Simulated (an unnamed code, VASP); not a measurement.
Cu3N in VASP and in the unnamed code

```
Cu N
1.0
     3.83221    0.00000    0.00000
     0.00000    3.83221    0.00000
     0.00000    0.00000    3.83221
Cu N
3 1
Direct
  0.00000 0.00000 0.50000
  0.00000 0.50000 0.00000
  0.50000 0.00000 0.00000
  0.00000 0.00000 0.00000
```

Change from the starting cell: volume scaled by 1.02.

Alike in both runs: task single point; functional PBE; k mesh 7 × 7 × 7; occupations fermi-dirac, width 0.05 eV; no spin polarisation.

```csv
,VASP,unnamed code
version,VASP 6.6.1,unnamed code
potentials or method,"VASP PAW PBE potentials, release 64 (Cu, N), cutoff 600 eV","all-electron LAPW, scalar-relativistic"
```

The unnamed code gave:

- gap on the k mesh at the Fermi level (eV): 1.00
- least direct gap on the mesh (eV): 1.38
- pressure (GPa): -0.6

Which values does VASP return?

gap on the k mesh at the Fermi level (eV): 1.02; least direct gap on the mesh (eV): 1.41; pressure (GPa): 0.3.

The unnamed code ran all-electron here, and VASP with PAW potentials.

Cost of the runs:

- unnamed code: 21 s of wall time on 2 threads of an Intel Xeon at 2.5 GHz (Skylake/Cascade Lake), started by `dft run input.yaml --threads 2 --pin off --max-ram 6144MiB --backend cpu --events-out ev --progress --plain --runs-dir out`.

Each time is that of a single run on a host shared with other jobs, which can slow it. A run may also have computed things that aren't shown. The unnamed code was a development build.
